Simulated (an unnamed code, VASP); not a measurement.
## Two plane-wave programs on BAs

```
B As
1.0
     0.00000    2.38051    2.41617
     2.38051    0.00000    2.41617
     2.38051    2.38051    0.00000
B As
1 1
Direct
  0.00000 0.00000 0.00000
  0.25000 0.25000 0.25000
```

Change from the starting cell: strained cell.

Alike in both runs: functional PBE; k mesh 8 × 8 × 8; occupations gaussian, width 0.02 eV; no spin polarisation.

The unnamed code relaxed the structure, and its values are those at the end. VASP's run is a single point on that final structure, the one shown.

|  | VASP | unnamed code |
| --- | --- | --- |
| version | VASP 6.6.1 | unnamed code |
| potentials or method | VASP PAW PBE potentials, release 64 (B, As) | scalar-relativistic, plane waves, PAW |
| plane-wave cutoff (eV) | 500 | 420 |
| valence electrons in the cell | 8 | 18 |

The unnamed code gave:

- gap on the k mesh at the Fermi level (eV): 1.09
- least direct gap on the mesh (eV): 3.19
- pressure (GPa): 2.1

**Question.** Estimate VASP's values.

**Answer.** gap on the k mesh at the Fermi level (eV): 1.08; least direct gap on the mesh (eV): 3.19; pressure (GPa): 2.7.

With one functional, cell and mesh, what is left measures potentials, basis and numerics. VASP's potentials hold 8 valence electrons a cell and the unnamed code's 18, so a difference there can come from the potentials and not from the codes. The unnamed code's warnings: stress scf threshold loose.

Run times:

|  | unnamed code | VASP |
| --- | --- | --- |
| wall time | 4.6 s | not given |
| run on | 3 threads | 1 core |
| processor | Intel Xeon at 2.6 GHz (Ice Lake) | Intel Xeon 8259CL |
| launch command | `dft run input.yaml --threads 3 --pin off --max-ram 6144MiB --backend cpu --events-out ev --progress --plain --runs-dir out` | `mpirun -np 1 vasp_std > vasp.out` |

Each run was timed once on a host shared with other jobs, which can slow it. The unnamed code's time covers its whole relaxation. The unnamed code was a development build.
